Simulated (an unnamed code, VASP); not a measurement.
**TlSbO2: VASP beside the unnamed code**

File INCAR:

```
SYSTEM = TlSbO2
PREC = Accurate ; ENCUT = 520
EDIFF = 1E-6 ; ISMEAR = -1
SIGMA = 0.02 ; LREAL = .False.
LASPH = .True. ; NELM = 80
ALGO = Normal ; ISIF = 2
LWAVE = .False. ; LCHARG = .False.
GGA = PE ; NBANDS = 23
```

File KPOINTS:

```
regular mesh
0
Gamma
  8 8 8
  0 0 0
```

File POSCAR:

```
TlSbO2
1.0
    1.7362324168      1.0024142532      6.4397522128
   -1.7362324168      1.0024142532      6.4397522128
    0.0000000000     -2.0048285064      6.4397522128
Tl Sb O
1 1 2
Direct
    1.0000000000      0.0000000000      0.0000000000
    0.5000000000      0.5000000000      0.5000000000
    0.2271168170      0.2271168170      0.2271168170
    0.7728831830      0.7728831830      0.7728831830
```

Input for the unnamed code:

```yaml
crystal:
  lattice:
    - [1.7362324168, 1.0024142532, 6.4397522128]
    - [-1.7362324168, 1.0024142532, 6.4397522128]
    - [0.0, -2.0048285064, 6.4397522128]
  atoms:
    - { symbol: Tl, position: [1.0, 0.0, 0.0] }
    - { symbol: Sb, position: [0.5, 0.5, 0.5] }
    - { symbol: O, position: [0.227116817, 0.227116817, 0.227116817] }
    - { symbol: O, position: [0.772883183, 0.772883183, 0.772883183] }
kpoints:
  mp_grid: { grid: [8, 8, 8] }
hamiltonian:
  xc: pbe
scf:
  occupations: { method: fermi_dirac, width: 0.02 }
  n_extra_bands: 5
output:
  forces: true
  stress: true
  eigenvalues: true
```

Alike in both runs: task single point; functional PBE; k mesh 8 × 8 × 8; occupations fermi-dirac, width 0.02 eV; no spin polarisation.

|  | VASP | unnamed code |
| --- | --- | --- |
| version | VASP 6.6.1 | unnamed code |
| potentials or method | VASP PAW PBE potentials, release 64 (Tl_d, Sb, O) | plane waves, PAW |
| plane-wave cutoff (eV) | 520 | 420 |
| valence electrons in the cell | 30 | 40 |

|  | VASP | unnamed code | unnamed code less VASP |
| --- | --- | --- | --- |
| pressure (GPa) | 5.3 | 5.9 | +0.61 |
| traceless stress, the component that is largest in VASP (GPa) | -0.15 | -0.26 | -0.112 |
| rms of the force components (eV/Å) | 0.071 | 0.092 | +0.0206 |

Atom by atom the forces differ by 0.021 eV/Å (rms over components). With one functional, cell and mesh, what is left measures potentials, basis and numerics. VASP's potentials hold 30 valence electrons a cell and the unnamed code's 40, so a difference there can come from the potentials and not from the codes.

Spin-orbit coupling is off throughout.

Run times:

|  | VASP | unnamed code |
| --- | --- | --- |
| wall time | not given | 2.4 s |
| run on | 1 core | 2 threads |
| processor | Intel Xeon 6975P-C (Granite Rapids) | Arm Neoverse V2 |
| launch command | `mpirun -np 1 vasp_std > vasp.out` | `dft run input.yaml --threads 2 --pin off --max-ram 2764MiB --backend cpu --events-out ev --progress --plain --runs-dir out` |

Each run was timed once on a host shared with other jobs, which can slow it. A run may also have computed things that aren't shown. The unnamed code was a development build.
